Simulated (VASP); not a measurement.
# ZnS (F-43m) in VASP: further runs

Runs on ZnS. Level: r2SCAN. Tasks: relaxation of cell and atoms, single point.

Everything below comes from runs of VASP 6.6.1. Logs are shortened: lines on timing, memory, paths and dates and some standing lists are left out, and cuts for length are marked.

**Measured values to compare with.**

“Electronic, vibrational, and thermodynamic properties of ZnS (zincblende and rocksalt structure)”, 2009, arxiv:0911.5022 quotes, for a bulk crystal of ZnS at 19 K: band gap 3.85 eV (direct).

How close the calculation comes is told below.

## Step 1: The cell of the first run

Symmetry: F-43m, No. 216, cubic system. Conventional cell: a = 5.404 Å, b = 5.404 Å, c = 5.404 Å, α = 90.00°, β = 90.00°, γ = 90.00°. Within 3.1 Å of Zn (site symmetry -43m) lie 4 S at 2.34 Å. Within 3.1 Å of S (site symmetry -43m) lie 4 Zn at 2.34 Å.

## Step 2: Relaxation of cell and atoms, r2SCAN

Contents of POSCAR:

```
ZnS
1.0
    0.0000000000      2.7020000000      2.7020000000
    2.7020000000      0.0000000000      2.7020000000
    2.7020000000      2.7020000000      0.0000000000
Zn S
1 1
Direct
    0.2500000000      0.2500000000      0.2500000000
    0.0000000000      0.0000000000      0.0000000000
```

Contents of INCAR.step1:

```
PREC = Accurate
ENCUT = 550
ISMEAR = 0
SIGMA = 0.02
LREAL = False
LASPH = True
NELM = 120
GGA = PE
ALGO = Normal
EDIFF = 1E-5
LWAVE = True
LCHARG = False
GGA_COMPAT = False
IBRION = 2
ISIF = 3
EDIFFG = -0.005
NELMIN = 4
NSW = 100
```

Contents of INCAR.step2:

```
PREC = Accurate
ENCUT = 550
EDIFF = 1E-7
ISMEAR = 0
SIGMA = 0.02
LREAL = False
LASPH = True
NELM = 120
ALGO = Normal
ISIF = 3
LWAVE = False
LCHARG = False
METAGGA = R2SCAN
LMIXTAU = True
IBRION = 2
NSW = 100
EDIFFG = -0.002
ISTART = 1
GGA_COMPAT = False
NELMIN = 4
```

Contents of KPOINTS:

```
Automatic mesh
0
Gamma
  8 8 8
```

Potentials or basis: VASP PAW PBE potentials, release 64 (Zn, S).

Started as:

```sh
cat potpaw_PBE.64/Zn/POTCAR potpaw_PBE.64/S/POTCAR > POTCAR
cp INCAR.step1 INCAR
mpirun -np 1 vasp_std > vasp.out
cp INCAR.step2 INCAR
mpirun -np 1 vasp_std > vasp.out
```

OUTCAR:

```text
PREC = Accurate
   ENCUT = 550
   EDIFF = 1E-7
   ISMEAR = 0
   LREAL = False
   LASPH = True
   NELM = 120
   ISIF = 3
   METAGGA = R2SCAN
   IBRION = 2
   NSW = 100
   EDIFFG = -0.002
   ISTART = 1
   NELMIN = 4

 ion  position               nearest neighbor table
   1  0.250  0.250  0.250-   2 2.34   2 2.34   2 2.34   2 2.34
   2  0.000  0.000  0.000-   1 2.34   1 2.34   1 2.34   1 2.34

  LATTYP: Found a face centered cubic cell.
 ALAT       =     5.4040000000

  Lattice vectors:

 A1 = (   0.0000000000,   2.7020000000,   2.7020000000)
 A2 = (   2.7020000000,   0.0000000000,   2.7020000000)
 A3 = (   2.7020000000,   2.7020000000,   0.0000000000)

Analysis of symmetry for initial positions (statically):
=====================================================================
 Subroutine PRICEL returns:
 Original cell was already a primitive cell.

 Routine SETGRP: Setting up the symmetry group for a
 face centered cubic supercell.

 Subroutine GETGRP returns: Found 24 space group operations
 (whereof 24 operations were pure point group operations)
 out of a pool of 48 trial point group operations.

The static configuration has the point symmetry T_d .

Analysis of symmetry for dynamics (positions and initial velocities):
=====================================================================
 Subroutine PRICEL returns:
 Original cell was already a primitive cell.

 Routine SETGRP: Setting up the symmetry group for a
 face centered cubic supercell.

 Subroutine GETGRP returns: Found 24 space group operations
 (whereof 24 operations were pure point group operations)
 out of a pool of 48 trial point group operations.

The dynamic configuration has the point symmetry T_d .

 Subroutine INISYM returns: Found 24 space group operations
 (whereof 24 operations are pure point group operations),
 and found     1 'primitive' translations

----------------------------------------------------------------------------------------

                                     Primitive cell

  volume of cell :      39.4535

  direct lattice vectors                    reciprocal lattice vectors
     0.000000000  2.702000000  2.702000000    -0.185048113  0.185048113  0.185048113
     2.702000000  0.000000000  2.702000000     0.185048113 -0.185048113  0.185048113
     2.702000000  2.702000000  0.000000000     0.185048113  0.185048113 -0.185048113

  length of vectors
     3.821205046  3.821205046  3.821205046     0.320512733  0.320512733  0.320512733

  position of ions in fractional coordinates (direct lattice)
     0.250000000  0.250000000  0.250000000
     0.000000000  0.000000000  0.000000000

  ion indices of the primitive-cell ions
   primitive index   ion index
                 1           1
                 2           2

----------------------------------------------------------------------------------------

 KPOINTS: Automatic mesh

Automatic generation of k-mesh.
 Grid dimensions read from file:
 generate k-points for:    8    8    8

 Generating k-lattice:

  Cartesian coordinates                     Fractional coordinates (reciprocal lattice)
    -0.023131014  0.023131014  0.023131014     0.125000000  0.000000000  0.000000000
     0.023131014 -0.023131014  0.023131014     0.000000000  0.125000000  0.000000000
     0.023131014  0.023131014 -0.023131014     0.000000000  0.000000000  0.125000000

  Length of vectors
     0.040064092  0.040064092  0.040064092

  Shift w.r.t. Gamma in fractional coordinates (k-lattice)
     0.000000000  0.000000000  0.000000000

 Subroutine IBZKPT returns following result:
 ===========================================

 Found     29 irreducible k-points:

 Following reciprocal coordinates:
            Coordinates               Weight
  0.000000  0.000000  0.000000      1.000000
  0.125000  0.000000  0.000000      8.000000
  0.250000  0.000000  0.000000      8.000000
  0.375000  0.000000  0.000000      8.000000
  0.500000  0.000000  0.000000      4.000000
  0.125000  0.125000  0.000000      6.000000
[... 16 lines left out ...]
  0.500000  0.250000  0.125000     48.000000
 -0.375000  0.250000  0.125000     24.000000
 [... further k-points ...]
   k-points           NKPTS =     29   k-points in BZ     NKDIM =     29   number of bands    NBANDS=     13
   number of dos      NEDOS =    301   number of ions     NIONS =      2
   total plane-waves  NPLWV =  27000
   dimension x,y,z NGX =    30 NGY =   30 NGZ =   30
   dimension x,y,z NGXF=    60 NGYF=   60 NGZF=   60
   ions per type =               1   1
   NGX,Y,Z   is equivalent  to a cutoff of  13.05, 13.05, 13.05 a.u.
   NGXF,Y,Z  is equivalent  to a cutoff of  26.10, 26.10, 26.10 a.u.
 SYSTEM =  unknown system
   PREC   = accura    normal or accurate (medium, high low for compatibility)
   ISTART =      1    job   : 0-new  1-cont  2-samecut
   ICHARG =      0    charge: 1-file 2-atom 10-const
   ISPIN  =      1    spin polarized calculation?
   LNONCOLLINEAR =      F non collinear calculations
   LSORBIT =      F    spin-orbit coupling
   LASPH  =      T    aspherical Exc in radial PAW
   ENCUT  =  550.0 eV  40.42 Ry    6.36 a.u.   7.31  7.31  7.31*2*pi/ulx,y,z
   NELM   =    120;   NELMIN=  4; NELMDL=  0     # of ELM steps
   EDIFF  = 0.1E-06   stopping-criterion for ELM
   LREAL  =      F    real-space projection
   EDIFFG = -.2E-02   stopping-criterion for IOM
   NSW    =    100    number of steps for IOM
   IBRION =      2    ionic relax: 0-MD 1-quasi-New 2-CG
   NFREE  =      1    steps in history (QN), initial steepest desc. (CG)
   ISIF   =      3    stress and relaxation
   ISYM   =      2    0-nonsym 1-usesym 2-fastsym
   POTIM  = 0.5000    time-step for ionic-motion
   TEBEG  =    0.0;   TEEND  =   0.0 temperature during run
   PSTRESS=    0.0 pullay stress
   NELECT =      18.0000    total number of electrons
   NUPDOWN=      -1.0000    fix difference up-down
   EMIN   =  10.00;   EMAX   =-10.00  energy-range for DOS
   EFERMI =   0.00;   METHOD = LEGACY
   ISMEAR =     0;   SIGMA  =   0.02  broadening in eV -4-tet -1-fermi 0-gaus
   EFERMI_NEDOS =   21; number of points for ismear=-14 and -15
   IALGO  =     38    algorithm
   IMIX   =      4    mixing-type and parameters
     AMIX     =   0.40;   BMIX     =  1.00
     AMIX_MAG =   1.60;   BMIX_MAG =  1.00
  volume/ion in A,a.u.               =      19.73       133.12
  Fermi-wavevector in a.u.,A,eV,Ry     =   1.260290  2.381602 21.610537  1.588330
  Thomas-Fermi vector in A             =   2.393807
   LORBIT       =      0    0 simple, 1 ext, 2 COOP (PROOUT), +10 PAW based schemes
   METAGGA = R2SCAN    functional components
   LHFCALC =     F    Hartree Fock is set to
   AEXX    =    0.0000 exact exchange contribution
   IVDW    =     0    specifies the selected vdW correction
   LEPSILON=     F    determine dielectric tensor
   LRPA    =     F    only Hartree local field effects (RPA)
 conjugate gradient relaxation of ions
 non-spin polarized calculation
 Gauss-broadening in eV      SIGMA  =   0.02
  energy-cutoff  :      550.00
  volume of cell :       39.45
 maximum number of plane-waves:      1174
 NGX is ok and might be reduce to    30

--------------------------------------- Ionic step        1  -------------------------------------------

 number of electron      18.0000017 magnetization

 Free energy of the ion-electron system (eV)
  ---------------------------------------------------
  ext. energy  EPLUGINS =         0.00000000
  ---------------------------------------------------
  free energy    TOTEN  =       -18.86568373 eV

  energy without entropy =      -18.86568373  energy(sigma->0) =      -18.86568373

------------------------ aborting loop because EDIFF is reached ----------------------------------------

  FORCE on cell =-STRESS in cart. coord.  units (eV):
  Direction    XX          YY          ZZ          XY          YZ          ZX
  --------------------------------------------------------------------------------------
  -------------------------------------------------------------------------------------
  Total       -0.1490482     -0.1490482     -0.1490482     -0.0000000     -0.0000000     -0.0000000
  in kB       -6.0527296     -6.0527296     -6.0527296     -0.0000000     -0.0000000     -0.0000000
  external PRESSURE =      -6.0527296 kB  Pullay stress =       0.0000000 kB

 VOLUME and BASIS-vectors are now :
 -----------------------------------------------------------------------------
  energy-cutoff  :      550.00
  volume of cell :       39.45
      direct lattice vectors                 reciprocal lattice vectors
     0.000000000  2.702000000  2.702000000    -0.185048113  0.185048113  0.185048113
     2.702000000  0.000000000  2.702000000     0.185048113 -0.185048113  0.185048113
     2.702000000  2.702000000  0.000000000     0.185048113  0.185048113 -0.185048113
[... 73 lines left out ...]
 POSITION                                       TOTAL-FORCE (eV/Angst)
 -----------------------------------------------------------------------------------
      1.34697      1.34697      1.34697         0.000000      0.000000      0.000000
      0.00000      0.00000      0.00000        -0.000000     -0.000000     -0.000000
 -----------------------------------------------------------------------------------
    total drift:                                0.000001      0.000001      0.000001

  FREE ENERGIE OF THE ION-ELECTRON SYSTEM (eV)
  ---------------------------------------------------
  free  energy   TOTEN  =       -18.8664679840 eV

  energy  without entropy=      -18.8664679840  energy(sigma->0) =      -18.86646798

--------------------------------------- Ionic step        4  -------------------------------------------

 number of electron      18.0000017 magnetization

 Free energy of the ion-electron system (eV)
  ---------------------------------------------------
  ext. energy  EPLUGINS =         0.00000000
  ---------------------------------------------------
  free energy    TOTEN  =       -18.86646063 eV

  energy without entropy =      -18.86646063  energy(sigma->0) =      -18.86646063

 E-fermi :   1.9938     XC(G=0): -10.3255

 val. band max:        1.9078617432   @ k =   0.0000   0.0000   0.0000
 cond. band min:       4.6209592221   @ k =   0.0000   0.0000   0.0000
 fundamental gap:      2.7130974789
 Fermi energy:         1.9937545657

 k-point     1 :       0.0000    0.0000    0.0000
  band No.  band energies     occupation
      1     -11.8264      2.00000
      2      -4.6242      2.00000
      3      -4.6242      2.00000
      4      -4.6242      2.00000
      5      -4.0682      2.00000
      6      -4.0682      2.00000
      7       1.9079      2.00000
      8       1.9079      2.00000
      9       1.9079      2.00000
     10       4.6210      0.00000
     11       8.8043      0.00000
     12       8.8043      0.00000
     13       8.8043      0.00000

 k-point     2 :       0.1250    0.0000    0.0000
  band No.  band energies     occupation
      1     -11.7053      2.00000
      2      -4.6212      2.00000
      3      -4.6017      2.00000
      4      -4.6017      2.00000
      5      -4.0698      2.00000
      6      -4.0698      2.00000
      7       0.8159      2.00000
      8       1.7556      2.00000
      9       1.7556      2.00000
     10       5.4109      0.00000
     11       8.7086      0.00000
[... 339 lines left out ...]
 k-point    24 :      -0.3750    0.2500    0.1250
  band No.  band energies     occupation
      1     -10.7074      2.00000
      2      -4.4819      2.00000
      3      -4.4224      2.00000
      4      -4.1287      2.00000
      5      -4.0568      2.00000
      6      -3.7986      2.00000
      7      -3.1040      2.00000
      8      -0.5002      2.00000
      9       0.3931      2.00000
     10       7.3119      0.00000
     11       8.2583      0.00000
     12      10.3258      0.00000
     13      11.5285      0.00000

 [... further k-points ...]

------------------------ aborting loop because EDIFF is reached ----------------------------------------

  FORCE on cell =-STRESS in cart. coord.  units (eV):
  Direction    XX          YY          ZZ          XY          YZ          ZX
  --------------------------------------------------------------------------------------
  -------------------------------------------------------------------------------------
  Total        0.0027607      0.0027607      0.0027607      0.0000000      0.0000000      0.0000000
  in kB        0.1130302      0.1130302      0.1130302      0.0000000      0.0000000      0.0000000
  external PRESSURE =       0.1130302 kB  Pullay stress =       0.0000000 kB

 VOLUME and BASIS-vectors are now :
 -----------------------------------------------------------------------------
  energy-cutoff  :      550.00
  volume of cell :       39.13
      direct lattice vectors                 reciprocal lattice vectors
    -0.000000000  2.694643977  2.694643977    -0.185553269  0.185553269  0.185553269
     2.694643977  0.000000000  2.694643977     0.185553269 -0.185553269  0.185553269
     2.694643977  2.694643977 -0.000000000     0.185553269  0.185553269 -0.185553269

 POSITION                                       TOTAL-FORCE (eV/Angst)
 -----------------------------------------------------------------------------------
      1.34732      1.34732      1.34732        -0.000000     -0.000000     -0.000000
      0.00000      0.00000      0.00000         0.000000      0.000000      0.000000
 -----------------------------------------------------------------------------------
    total drift:                                0.000001      0.000001      0.000001

  FREE ENERGIE OF THE ION-ELECTRON SYSTEM (eV)
  ---------------------------------------------------
  free  energy   TOTEN  =       -18.8664606303 eV

  energy  without entropy=      -18.8664606303  energy(sigma->0) =      -18.86646063

 reached required accuracy - stopping structural energy minimisation
```

It took 3.9 min on 1 thread of Intel Xeon 8481C, shared host; peak memory 0.19 GiB.

Results:

```
Free energy                           : -18.8665 eV
Relaxed volume                        : 19.57 Å³/atom
Relaxed cell                          : a = 3.811 Å, b = 3.811 Å, c = 3.811 Å, α = 60.00°, β = 60.00°, γ = 60.00°
Space group after relaxing (to 0.1 Å) : F-43m (No. 216)
Energy gained by relaxing             : 0.4 meV/atom
Ionic steps                           : 4
Pressure after relaxing               : 0.0 GPa
Band gap on the k mesh                : 2.71 eV
```

The path:
| step | energy change (eV) | largest force (eV/Å) | pressure (GPa) | volume (Å³) |
| --- | --- | --- | --- | --- |
| 1 | 0.0000 | 0.0000 | -0.61 | 39.45 |
| 2 | -0.0008 | 0.0000 | 0.22 | 39.03 |
| 3 | -0.0008 | 0.0000 | 0.06 | 39.10 |
| 4 | -0.0008 | 0.0000 | 0.01 | 39.13 |

Final structure:
```xyz
2
Lattice="0.0000 2.6946 2.6946 2.6946 0.0000 2.6946 2.6946 2.6946 0.0000" Properties=species:S:1:pos:R:3 pbc="T T T"
Zn    1.3473    1.3473    1.3473
S     0.0000    0.0000    0.0000
```

Caveat: the PAW data sets were made with another functional, which shifts forces and pressure a little. r2SCAN opens gaps a little over a GGA but as a rule still falls short of measured ones.

(Part 1 of 2 ends here.)
